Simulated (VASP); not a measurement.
Here is a VASP 6.6.1 calculation.

The input INCAR:

```
SYSTEM = SnSe
  PREC = Accurate
  ENCUT = 520
  EDIFF = 1E-7
  ISMEAR = 0
  SIGMA = 0.05
  LREAL = Auto
  LASPH = .True.
  NELM = 80
  ALGO = Normal
  ISIF = 2
  LWAVE = .False.
  LCHARG = .False.
  LDIPOL = .True.
  IDIPOL = 3
  DIPOL = 0.5 0.5 0.500
  GGA = PS
  ISYM = 0
  NBANDS = 105
  KPAR = 4
```

File KPOINTS:

```
Automatic mesh
0
Gamma
  5 4 1
  0 0 0
```

The input POSCAR:

```
SnSe
1.0
    5.9455093323      0.0000000000      0.0000000000
   -2.9727546661      6.6472815139      0.0000000000
    0.0000000000      0.0000000000     25.6356504223
Sn Se
9 9
Direct
    0.6979142784      0.3955393341      0.3014785229
    0.3838270723      0.7673022194      0.3413260935
    0.1012285026      0.2019342932      0.3930442304
    0.8048914315      0.6094885069      0.4462904111
    0.4999986109     -0.0000027391      0.5000002778
    0.1951074281      0.3905094124      0.5537094514
    0.8987716577      0.7980657686      0.6069555295
    0.6161733166      0.2326986374      0.6586742261
    0.3020867464      0.6044626780      0.6985224435
    0.1975955980      0.3947748693      0.2959553867
    0.8870748589      0.7741110154      0.3444175455
    0.6026174161      0.2047881313      0.3973136775
    0.3032594310      0.6066160168      0.4424229748
   -0.0000003679     -0.0000007696      0.4999996338
    0.6967406752      0.3933843469      0.5575767343
    0.3973819209      0.7952103826      0.6026862372
    0.1129266415      0.2258920175      0.6555820795
    0.8024047818      0.6052258789      0.7040445443
```

Potentials or basis: VASP PAW PBE potentials, release 64 (Sn_d, Se).

Launch:

```sh
$ cat potpaw_PBE.64/Sn_d/POTCAR potpaw_PBE.64/Se/POTCAR > POTCAR
$ mpirun -np 4 vasp_std > vasp.out
```

What does it give for the largest force?

0.019 eV/Å.

Estimate the band gap on the k mesh.

0.66 eV.

Forces in eV/Å, atoms in the order of the input:
```
Sn   0.001 -0.006 -0.012
Sn  -0.005  0.006 -0.014
Sn  -0.001 -0.008  0.016
Sn  -0.002 -0.002 -0.011
Sn   0.000  0.000  0.000
Sn   0.002  0.002  0.011
Sn   0.001  0.008 -0.016
Sn   0.005 -0.006  0.014
Sn  -0.001  0.006  0.011
Se   0.005 -0.006 -0.018
Se  -0.004  0.005  0.002
Se   0.001 -0.005  0.009
Se  -0.001 -0.006  0.007
Se   0.000  0.000  0.000
Se   0.001  0.006 -0.007
Se  -0.001  0.004 -0.009
Se   0.004 -0.004 -0.002
Se  -0.005  0.006  0.018
```

Caveat: semilocal functionals underestimate gaps, and a narrow one can read as zero; the PAW data sets were made with another functional, which shifts forces and pressure a little; spin-orbit coupling is left out, which moves the levels of the heavy elements.

Time and hardware: the PBEsol single point behind this (18 atoms in its input) took 25 min (wall time) on 4 MPI ranks of AMD EPYC 9755. The host was shared, so the time is rough.
